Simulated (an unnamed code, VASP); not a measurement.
**One calculation of Pd, two programs**

INCAR

```
PREC     = Accurate       # precision mode
ENCUT    = 520            # plane-wave cutoff, eV
EDIFF    = 1E-6           # SCF threshold, eV
ISMEAR   = -1             # smearing method
SIGMA    = 0.05           # smearing width, eV
LREAL    = False          # projectors in reciprocal space
LASPH    = True           # aspherical terms in the spheres
NELM     = 150            # most SCF steps
ALGO     = Normal         # electronic algorithm
ISIF     = 2              # what is computed and relaxed
LWAVE    = False          # write WAVECAR
LCHARG   = False          # write CHGCAR
ISPIN    = 2              # spin polarisation
MAGMOM   = 0.5 0.5 -0.5 -0.5 # initial moments
LORBIT   = 11             # projections on sites
LMAXMIX  = 4              # l up to which the mixer works
GGA      = B5             # functional
ALDAX    = 1.0          
AGGAX    = 1.0          
AGGAC    = 1.0          
ALDAC    = 0.0          
NBANDS   = 32             # bands
```

Contents of KPOINTS:

```
Automatic mesh
0
Gamma
  17 17 5
```

File POSCAR:

```
Pd
1.0
    2.8346543999      0.0000000000      0.0000000000
   -1.4173272000      2.4548827213      0.0000000000
    0.0000000000      0.0000000000      9.4110973198
Pd
4
Direct
    0.0000000000      0.0000000000      1.0000000000
    0.0000000000      0.0000000000      0.5000000000
    0.3333333333      0.6666666667      0.2500000000
    0.6666666667      0.3333333333      0.7500000000
```

Input for the unnamed code:

```yaml
crystal:
  lattice:
    - [2.8346543999, 0.0, 0.0]
    - [-1.4173272, 2.4548827213, 0.0]
    - [0.0, 0.0, 9.4110973198]
  atoms:
    - { symbol: Pd, position: [0.0, 0.0, 1.0], spin: 0.5 }
    - { symbol: Pd, position: [0.0, 0.0, 0.5], spin: 0.5 }
    - { symbol: Pd, position: [0.3333333333, 0.6666666667, 0.25], spin: -0.5 }
    - { symbol: Pd, position: [0.6666666667, 0.3333333333, 0.75], spin: -0.5 }
hamiltonian:
  xc: blyp
  pseudopotentials:
    kind: paw
    paw:
      Pd: "pseudopotentials/Pd.paw"
basis:
  ecutwfc: 420
  fft_grid_basis: typed
kpoints:
  mp_grid: { grid: [17, 17, 5], shift: [0, 0, 0] }
magnetization:
  spin_polarized: true
scf:
  occupations: { method: fermi_dirac, width: 0.05 }
```

Alike in both runs: task single point; functional BLYP; k mesh 17 × 17 × 5; occupations fermi-dirac, width 0.05 eV; collinear spin.

```csv
,VASP,unnamed code
version,VASP 6.6.1,unnamed code
potentials or method,"VASP PAW PBE potentials, release 64 (Pd)","plane waves (420 eV) with PAW, scalar-relativistic"
plane-wave cutoff (eV),520,420
valence electrons in the cell,40,72
```

```tsv
	VASP	unnamed code	unnamed code less VASP
net moment per atom (μB)	0.00	0.36	+0.362
size of the moment on the site where the two differ most (μB)	0.00	0.37	+0.372
```

The net moments are unlike, so the other rows may belong to different states. VASP's potentials were made for PBE, not for BLYP. Site moments also hang on the region over which each program counts them. VASP's potentials hold 40 valence electrons a cell and the unnamed code's 72, so a difference there can come from the potentials and not from the codes. The unnamed code's warnings: seeded moment not kept.

Cost of the runs:

|  | unnamed code | VASP |
| --- | --- | --- |
| wall time | 54 s | not given |
| run on | 2 threads | 1 core |
| processor | Arm Neoverse V2 | Intel Xeon Platinum 8375C (Ice Lake) |
| launch command | not recorded | `mpirun -np 1 vasp_std > vasp.out` |

Each time is that of a single run on a shared host, so it is rough. A time includes anything else that the run computed. The unnamed code was a development build. These times show the scale of the cost.
